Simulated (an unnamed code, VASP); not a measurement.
# HfTeSe: VASP beside the unnamed code

```
CELL_PARAMETERS angstrom
4.00930 0.00000 0.00000
-2.00465 3.47215 0.00000
0.00000 0.00000 31.07965
ATOMIC_POSITIONS crystal
Hf 0.00000 0.00000 0.29367
Se 0.33333 0.66667 0.33850
Te 0.66667 0.33333 0.23656
```

Change from the starting cell: hydrostatic strain +3.0%.

Alike in both runs: task single point; functional r2SCAN; k mesh 12 × 12 × 1; no spin polarisation.

```csv
,VASP,unnamed code
version,VASP 6.6.1,unnamed code
potentials or method,"VASP PAW PBE potentials, release 64 (Hf_pv, Se, Te)","plane waves, PAW"
plane-wave cutoff (eV),520,500
occupations,"gaussian, width 0.01 eV",fixed
valence electrons in the cell,22,58
```

```csv
,VASP,unnamed code,unnamed code less VASP
gap on the k mesh at the Fermi level (eV),0.70,0.69,-0.008
rms of the force components (eV/Å),0.023,0.009,-0.0143
```

VASP's potentials were made for PBE, not for r2SCAN. Atom by atom the forces differ by 0.025 eV/Å (rms over components). VASP's potentials hold 22 valence electrons a cell and the unnamed code's 58, so a difference there can come from the potentials and not from the codes.

Spin-orbit coupling is off throughout.

Time and hardware:

|  | VASP | unnamed code |
| --- | --- | --- |
| wall time | not given | 23 s |
| run on | 1 core | 4 threads |
| processor | Intel Xeon 8259CL | Arm Neoverse V1 |
| launch command | `mpirun -np 1 vasp_std > vasp.out` | `dft run input.yaml --threads 4 --pin off --max-ram 5529MiB --backend cpu --events-out ev --progress --plain --runs-dir out` |

Each time is that of a single run on a host shared with other jobs, which can slow it. A run may also have computed things that aren't shown. The unnamed code was a development build.
